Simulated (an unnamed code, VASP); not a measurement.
Two plane-wave programs on GaSb3

The input INCAR:

```
PREC = Accurate
ENCUT = 520
EDIFF = 1E-6
ISMEAR = 0
SIGMA = 0.15
LREAL = False
LASPH = True
NELM = 100
ALGO = Normal
ISIF = 2
LWAVE = False
LCHARG = False
GGA = PS
IVDW = 12
NBANDS = 22
```

KPOINTS

```
Automatic mesh
0
Gamma
  10 10 10
```

File POSCAR:

```
GaSb3
1.0
    0.0000000000      3.4900328236      3.5857729617
    3.4900328236      0.0000000000      3.5857729617
    3.4900328236      3.4900328236      0.0000000000
Ga Sb
1 3
Direct
    0.0000000000      0.0000000000      0.0000000000
    0.2671511138      0.2328488862      0.2328488862
    0.7328488862      0.7671511138      0.7671511138
    0.5000000000      0.5000000000      0.5000000000
```

Input for the unnamed code:

```yaml
crystal:
  lattice:
    - [0.0, 3.4900328236, 3.5857729617]
    - [3.4900328236, 0.0, 3.5857729617]
    - [3.4900328236, 3.4900328236, 0.0]
  atoms:
    - { symbol: Ga, position: [0.0, 0.0, 0.0] }
    - { symbol: Sb, position: [0.2671511138, 0.2328488862, 0.2328488862] }
    - { symbol: Sb, position: [0.7328488862, 0.7671511138, 0.7671511138] }
    - { symbol: Sb, position: [0.5, 0.5, 0.5] }
basis:
  ecutwfc: 420
kpoints:
  mp_grid: { grid: [10, 10, 10] }
hamiltonian:
  xc: pbesol
  pseudopotentials: { kind: paw, paw: { folder: soft_1 } }
  dispersion: d3bj
scf:
  occupations: { method: gaussian, width: 0.15 }
output:
  forces: true
  stress: true
  eigenvalues: true
```

Change from the starting cell: mode 4 frozen in at -0.123 Å, equal normal strain along x and y -0.0267.

Alike in both runs: task single point; functional PBEsol; dispersion D3(BJ); k mesh 10 × 10 × 10; occupations gaussian, width 0.15 eV; no spin polarisation.

|  | VASP | unnamed code |
| --- | --- | --- |
| version | VASP 6.6.1 | unnamed code |
| potentials or method | VASP PAW PBE potentials, release 64 (Ga_d, Sb) | scalar-relativistic, plane waves, PAW |
| plane-wave cutoff (eV) | 520 | 420 |
| valence electrons in the cell | 28 | 58 |

|  | VASP | unnamed code | unnamed code less VASP |
| --- | --- | --- | --- |
| gap on the k mesh at the Fermi level (eV) | none | none | - |
| pressure (GPa) | 5.4 | 5.3 | -0.14 |
| traceless stress, the component that is largest in VASP (GPa) | -1.33 | -1.32 | +0.007 |
| rms of the force components (eV/Å) | 0.302 | 0.295 | -0.0063 |

VASP's potentials were made for PBE, not for PBEsol, and the unnamed code warns of the same on its side. Atom by atom the forces differ by 0.006 eV/Å (rms over components). A gap of «none» marks a metal or a gap that the smearing closes. VASP's potentials hold 28 valence electrons a cell and the unnamed code's 58, so a difference there can come from the potentials and not from the codes.

Neither program's run includes spin-orbit coupling.

Time and hardware:

|  | unnamed code | VASP |
| --- | --- | --- |
| wall time | 46 s | not given |
| run on | 2 threads | 1 core |
| processor | Arm Neoverse N1 | Intel Xeon 6975P-C (Granite Rapids) |
| launch command | `dft run input.yaml --threads 2 --pin off --max-ram 4096MiB --backend cpu --events-out ev --progress --plain --runs-dir out` | `mpirun -np 1 vasp_std > vasp.out` |

Each time is that of a single run on a shared host, so it is rough. A run may also have computed things that aren't shown. The unnamed code was a development build. These times show the scale of the cost.
